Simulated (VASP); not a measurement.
WS2, a slab with vacuum:

```xyz
3
Lattice="3.1803 0.0000 0.0000 -1.5902 2.7542 0.0000 0.0000 0.0000 30.8326" Properties=species:S:1:pos:R:3 pbc="T T T"
W     0.0000    1.8362    9.0000
S     1.5902    0.9181   10.5596
S     1.5902    0.9181    7.4404
```

Base run:

| Item | Value |
| --- | --- |
| Program | VASP 6.6.1 |
| Functional | r2SCAN |
| Potentials or basis | VASP PAW PBE potentials, release 64 (W_sv, S) |
| Cutoff | 520 eV |
| k mesh | 9 × 9 × 1 |
| Occupations | gaussian, width 0.01 eV |
| Spin | no spin polarisation |

Its results: band gap on the k mesh 1.92 eV (least direct gap 1.93 eV); largest force 0.017 eV/Å.

**Question.** The run is repeated on the same cell with these changes: functional from r2SCAN to PBE. What comes out?

**Answer.** Band gap on the k mesh 1.81 eV; largest force 0.284 eV/Å.

Caveats: spin-orbit coupling is left out, which moves the levels of the heavy elements; the PAW data sets were made with another functional, which shifts forces and pressure a little (at least some runs).

A k mesh can miss the band edges.

Wall times with 3 atoms in the input: PBE single point, 2.4 min; r2SCAN single point, 5.8 min. They ran on one MPI rank of Intel Xeon Platinum 8488C (Sapphire Rapids). Launch command: `mpirun -np 1 vasp_std > vasp.out`. The times give a sense of scale, and aren't a controlled comparison. The hosts were shared with other jobs, which can slow a run.
